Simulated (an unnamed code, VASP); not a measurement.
Ge in VASP and in the unnamed code

The input INCAR:

```
  PREC = Accurate
  ENCUT = 500
  EDIFF = 1E-6
  ISMEAR = -5
  SIGMA = 0.1
  LREAL = F
  LASPH = T
  NELM = 120
  ALGO = Normal
  ISIF = 2
  LWAVE = F
  LCHARG = T
  GGA = PE
  LELF = T
  LVHAR = T
  NBANDS = 13
  GGA_COMPAT = F
```

File KPOINTS:

```
regular mesh
0
Gamma
  20 20 20
```

POSCAR

```
Ge
1.0
    2.7104744361      0.0000000000      0.0000000000
    0.0000000000      2.7104744361      0.0000000000
    0.0000000000      0.0000000000      2.7104744361
Ge
1
Direct
    0.0000000000      0.0000000000      0.0000000000
```

Input for the unnamed code:

```yaml
crystal:
  lattice:
    - [2.7104744361, 0.0, 0.0]
    - [0.0, 2.7104744361, 0.0]
    - [0.0, 0.0, 2.7104744361]
  atoms:
    - { symbol: Ge, position: [0.0, 0.0, 0.0] }
basis:
  ecutwfc: 420
kpoints:
  mp_grid: { grid: [20, 20, 20] }
hamiltonian:
  xc: pbe
scf:
  occupations: { method: tetrahedron }
output:
  forces: true
  eigenvalues: true
  stress: true
```

Alike in both runs: task single point; functional PBE; k mesh 20 × 20 × 20; occupations tetrahedron; no spin polarisation.

|  | VASP | unnamed code |
| --- | --- | --- |
| version | VASP 6.6.1 | unnamed code |
| potentials or method | VASP PAW PBE potentials, release 64 (Ge_d) | scalar-relativistic, plane waves, PAW |
| plane-wave cutoff (eV) | 500 | 420 |
| valence electrons in the cell | 14 | 14 |

The unnamed code gave:

| Property | Result |
| --- | --- |
| gap on the k mesh at the Fermi level (eV) | none |
| pressure (GPa) | -0.1 |

Q: What did VASP give for the same quantities?

A: gap on the k mesh at the Fermi level (eV): none; pressure (GPa): -0.3.

A gap of «none» marks a metal or a gap that the smearing closes. The unnamed code's warnings: band table not solved further, tetrahedron derivatives may miss energy slope.

Run times:

- unnamed code: 1.9 s of wall time on 1 thread of an Intel Xeon 6975P-C (Granite Rapids), started by `dft run input.yaml --threads 1 --pin off --max-ram 2048MiB --backend cpu --events-out ev --progress --plain --runs-dir out`.

Each time is that of a single run on a shared host, so it is rough. A run may also have computed things that aren't shown. The unnamed code was a development build.
